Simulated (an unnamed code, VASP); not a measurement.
## One calculation of PdSeO, two programs

Contents of INCAR:

```
PREC = Accurate
ENCUT = 520
EDIFF = 1E-7
ISMEAR = 0
SIGMA = 0.01
LREAL = F
LASPH = T
NELM = 80
ALGO = Normal
ISIF = 2
LWAVE = F
LCHARG = F
LDIPOL = T
IDIPOL = 3
DIPOL = 0.5 0.5 0.307
GGA = PE
NBANDS = 18
```

The input KPOINTS:

```
Automatic mesh
0
Gamma
  12 12 1
```

POSCAR

```
PdSeO
1.0
    3.3791012965      0.0000000000      0.0000000000
   -1.6895506482      2.9263875647      0.0000000000
    0.0000000000      0.0000000000     29.3526821848
Pd O Se
1 1 1
Direct
    0.0000000000      0.0000000000      0.3116441112
    0.3333333333      0.6666666667      0.3434221426
    0.6666666667      0.3333333333      0.2647815417
```

Input for the unnamed code:

```yaml
crystal:
  lattice:
    - [3.3791012965, 0.0, 0.0]
    - [-1.6895506482, 2.9263875647, 0.0]
    - [0.0, 0.0, 29.3526821848]
  atoms:
    - { symbol: Pd, position: [0.0, 0.0, 0.3116441112] }
    - { symbol: O, position: [0.3333333333, 0.6666666667, 0.3434221426] }
    - { symbol: Se, position: [0.6666666667, 0.3333333333, 0.2647815417] }
  periodic: [true, true, false]
kpoints:
  mp_grid: { grid: [12, 12, 1] }
  band_path:
    path:
      - [0.0, 0.0, 0.0]
      - [0.5, 0.0, 0.0]
      - [0.3333333333, 0.3333333333, 0.0]
      - [-0.135417, 0.270833, 0.0]
    npoints: 1
hamiltonian:
  xc: pbe
scf:
  occupations: { method: fixed }
  n_extra_bands: 4
output:
  forces: true
  stress: true
  eigenvalues: true
```

Alike in both runs: task single point; functional PBE; k mesh 12 × 12 × 1; no spin polarisation.

|  | VASP | unnamed code |
| --- | --- | --- |
| version | VASP 6.6.1 | unnamed code |
| potentials or method | VASP PAW PBE potentials, release 64 (Pd, O, Se) | plane waves, PAW |
| plane-wave cutoff (eV) | 520 | 420 |
| occupations | gaussian, width 0.01 eV | fixed |
| valence electrons in the cell | 22 | 40 |

```tsv
	VASP	unnamed code	unnamed code less VASP
gap on the k mesh at the Fermi level (eV)	0.39	0.39	+0.007
rms of the force components (eV/Å)	0.131	0.127	-0.0042
```

Atom by atom the forces differ by 0.011 eV/Å (rms over components). VASP's potentials hold 22 valence electrons a cell and the unnamed code's 40, so a difference there can come from the potentials and not from the codes.

How long it took:

|  | unnamed code | VASP |
| --- | --- | --- |
| wall time | 12 s | not given |
| run on | 2 threads | 1 core |
| processor | Arm Neoverse V1 | Intel Xeon 6975P-C (Granite Rapids) |
| launch command | `dft run input.yaml --threads 2 --pin off --max-ram 2764MiB --backend cpu --events-out ev --progress --plain --runs-dir out` | `mpirun -np 1 vasp_std > vasp.out` |

Each run was timed once on a shared host, so it is rough. A time includes anything else that the run computed. The unnamed code was a development build. These times show the scale of the cost.
